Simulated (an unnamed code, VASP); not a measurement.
# Ag3WS4: VASP beside the unnamed code

The input INCAR:

```
SYSTEM = Ag3WS4
ALGO = Normal
EDIFF = 1E-6
EDIFFG = -0.01
ENCUT = 600
GGA = PE
IBRION = 2
ISIF = 3
ISMEAR = 0
LASPH = .TRUE.
LCHARG = .FALSE.
LREAL = .FALSE.
LWAVE = .FALSE.
NELM = 100
NSW = 100
PREC = Accurate
SIGMA = 0.1
```

The input KPOINTS:

```
k-points
0
G
  8 8 8
  0 0 0
```

The input POSCAR:

```
Ag3WS4
1.0
    5.2039886427      0.0000000000      0.0000000000
    0.0000000000      5.2039886427      0.0000000000
    0.0000000000      0.0000000000      5.2039886427
Ag W S
3 1 4
Direct
    0.5000000000      0.5000000000      0.0000000000
    0.5000000000      0.0000000000      0.5000000000
    0.0000000000      0.5000000000      0.5000000000
    0.0000000000      0.0000000000      0.0000000000
    0.5000000000      0.5000000000      0.5000000000
    0.0000000000      0.0000000000      0.5000000000
    0.0000000000      0.5000000000      0.0000000000
    0.5000000000      0.0000000000      0.0000000000
```

Input for the unnamed code:

```yaml
crystal:
  lattice:
    - [5.2039886427, 0.0, 0.0]
    - [0.0, 5.2039886427, 0.0]
    - [0.0, 0.0, 5.2039886427]
  atoms:
    - { symbol: Ag, position: [0.5, 0.5, 0.0] }
    - { symbol: Ag, position: [0.5, 0.0, 0.5] }
    - { symbol: Ag, position: [0.0, 0.5, 0.5] }
    - { symbol: W, position: [0.0, 0.0, 0.0] }
    - { symbol: S, position: [0.5, 0.5, 0.5] }
    - { symbol: S, position: [0.0, 0.0, 0.5] }
    - { symbol: S, position: [0.0, 0.5, 0.0] }
    - { symbol: S, position: [0.5, 0.0, 0.0] }
basis:
  ecutwfc: 420
kpoints:
  mp_grid: { grid: [8, 8, 8] }
hamiltonian:
  xc: pbe
scf:
  occupations: { method: gaussian, width: 0.1 }
output:
  forces: true
  stress: true
  eigenvalues: true
relax:
  adjacent_minimum: "off"
  f_tol: 0.01
  max_steps: 80
  cell: { stress_tol: 0.05 }
```

Alike in both runs: task relaxation of cell and atoms; functional PBE; k mesh 8 × 8 × 8; occupations gaussian, width 0.1 eV; no spin polarisation.

|  | VASP | unnamed code |
| --- | --- | --- |
| version | VASP 6.6.1 | unnamed code |
| potentials or method | VASP PAW PBE potentials, release 64 (Ag, W_sv, S) | scalar-relativistic, plane waves, PAW |
| plane-wave cutoff (eV) | 600 | 420 |
| valence electrons in the cell | 71 | 95 |

|  | VASP | unnamed code | unnamed code less VASP |
| --- | --- | --- | --- |
| gap on the k mesh at the Fermi level, each at its own relaxed structure (eV) | none | none | - |
| relaxed volume (Å³/atom) | 17.66 | 17.68 | +0.015 |
| relaxed length of the cell vector where the two differ most in proportion (Å) | 5.208 | 5.210 | +0.0015 |

A gap of «none» marks a metal or a gap that the smearing closes. VASP's potentials hold 71 valence electrons a cell and the unnamed code's 95, so a difference there can come from the potentials and not from the codes.

Neither program's run includes spin-orbit coupling.

Time and hardware:

- unnamed code: 70 s of wall time on 1 thread of an Arm Neoverse V1, started by `dft run input.yaml --threads 1 --pin off --max-ram 2048MiB --backend cpu --events-out ev --progress --plain --runs-dir out`.

Each time is that of a single run on a host shared with other jobs, which can slow it. The unnamed code's time covers its whole relaxation, of 4 steps. The unnamed code was a development build.
